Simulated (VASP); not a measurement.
The system is Co.

```xyz
2
Lattice="2.3996 0.0000 0.0000 -1.1998 2.0781 0.0000 0.0000 0.0000 3.8657" Properties=species:S:1:pos:R:3 pbc="T T T"
Co    0.0000    1.3854    0.9664
Co    1.1998    0.6927    2.8993
```

Base run:

```yaml
Program: VASP 6.6.1
Functional: LDA
Potentials_or_basis: VASP PAW LDA potentials, release 64 (Co)
Cutoff: 600 eV
k_mesh: 15 × 15 × 8
Occupations: methfessel-paxton, width 0.1 eV
Spin: no spin polarisation
```

Its results: band gap on the k mesh zero (bands 9 and 10 overlap by 1.74 eV); pressure -2.0 GPa.

The run is repeated on the same cell with these changes: occupations from methfessel-paxton, width 0.1 eV to methfessel-paxton, width 1 eV. What comes out?

Band gap on the k mesh zero (bands 9 and 10 overlap by 1.74 eV); pressure -0.3 GPa.

Caveats: the run has no spin polarisation; so wide a smearing shifts energies and pressures (at least some runs).

Run times: of two timed runs behind this (LDA single point; inputs of 2 atoms), the shorter took 37 s of wall time and the longer 44 s, on one MPI rank of AMD EPYC (Zen 4) or Intel Xeon (Emerald Rapids). The hosts were shared with other jobs, which can slow a run.
